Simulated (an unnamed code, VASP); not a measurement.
InO in VASP and in the unnamed code

The input POSCAR:

```
InO
1.0
    3.5917583534      0.0000000000      0.0000000000
   -1.7958791767      3.1105539782      0.0000000000
    0.0000000000      0.0000000000     15.8771000000
In O
2 2
Direct
    0.6666666667      0.3333333333      0.5900210000
    0.6666666667      0.3333333333      0.4099790000
    0.0000000000      0.0000000000      0.6398670000
    0.0000000000      0.0000000000      0.3601330000
```

File INCAR.step1:

```
PREC     = Accurate       # precision mode
ENCUT    = 520            # plane-wave cutoff, eV
ISMEAR   = 0              # smearing method
SIGMA    = 0.05           # smearing width, eV
LREAL    = F              # projectors in reciprocal space
LASPH    = T              # aspherical terms in the spheres
NELM     = 80             # most SCF steps
NBANDS   = 27             # bands
GGA      = PE             # functional
ALGO     = Normal         # electronic algorithm
EDIFF    = 1E-4           # SCF threshold, eV
LWAVE    = T              # write WAVECAR
LCHARG   = F              # write CHGCAR
```

The input INCAR.step2:

```
PREC     = Accurate       # precision mode
ENCUT    = 520            # plane-wave cutoff, eV
EDIFF    = 1E-6           # SCF threshold, eV
ISMEAR   = 0              # smearing method
SIGMA    = 0.05           # smearing width, eV
LREAL    = F              # projectors in reciprocal space
LASPH    = T              # aspherical terms in the spheres
NELM     = 80             # most SCF steps
ALGO     = Normal         # electronic algorithm
ISIF     = 2              # what is computed and relaxed
LWAVE    = F              # write WAVECAR
LCHARG   = F              # write CHGCAR
METAGGA  = R2SCAN         # meta-GGA
LMIXTAU  = T            
NBANDS   = 27             # bands
ISTART   = 1
```

Contents of KPOINTS:

```
regular mesh
0
Gamma
  12 12 2
```

Input for the unnamed code:

```yaml
crystal:
  lattice:
    - [3.5917583534, 0.0, 0.0]
    - [-1.7958791767, 3.1105539782, 0.0]
    - [0.0, 0.0, 15.8771]
  atoms:
    - { symbol: In, position: [0.6666666667, 0.3333333333, 0.590021] }
    - { symbol: In, position: [0.6666666667, 0.3333333333, 0.409979] }
    - { symbol: O, position: [0.0, 0.0, 0.639867] }
    - { symbol: O, position: [0.0, 0.0, 0.360133] }
basis:
  ecutwfc: 500
kpoints:
  mp_grid: { grid: [12, 12, 2] }
hamiltonian:
  xc: r2scan
scf:
  occupations: { method: gaussian, width: 0.05 }
output:
  forces: true
  stress: true
  eigenvalues: true
```

Change from the starting cell: strain +0.040 along x and y, +0.000 along z, atoms carried along.

Alike in both runs: task single point; functional r2SCAN; k mesh 12 × 12 × 2; occupations gaussian, width 0.05 eV; no spin polarisation.

|  | VASP | unnamed code |
| --- | --- | --- |
| version | VASP 6.6.1 | unnamed code |
| potentials or method | VASP PAW PBE potentials, release 64 (In_d, O) | scalar-relativistic, plane waves, PAW |
| plane-wave cutoff (eV) | 520 | 500 |
| valence electrons in the cell | 38 | 38 |

|  | VASP | unnamed code | unnamed code less VASP |
| --- | --- | --- | --- |
| gap on the k mesh at the Fermi level (eV) | 0.68 | 0.69 | +0.011 |
| least direct gap on the mesh (eV) | 1.11 | 1.12 | +0.007 |
| rms of the force components (eV/Å) | 0.481 | 0.509 | +0.0275 |

VASP's potentials were made for PBE, not for r2SCAN. Atom by atom the forces differ by 0.028 eV/Å (rms over components).

Time and hardware:

- unnamed code: 10 s of wall time on 1 thread of an AMD EPYC 9R45 (Zen 5), started by `dft run input.yaml --threads 1 --pin off --max-ram 2560MiB --backend cpu --events-out ev --progress --plain --runs-dir out`.

Each time is that of a single run on a shared host, so it is rough. A time includes anything else that the run computed. The unnamed code was a development build. These times show the scale of the cost.
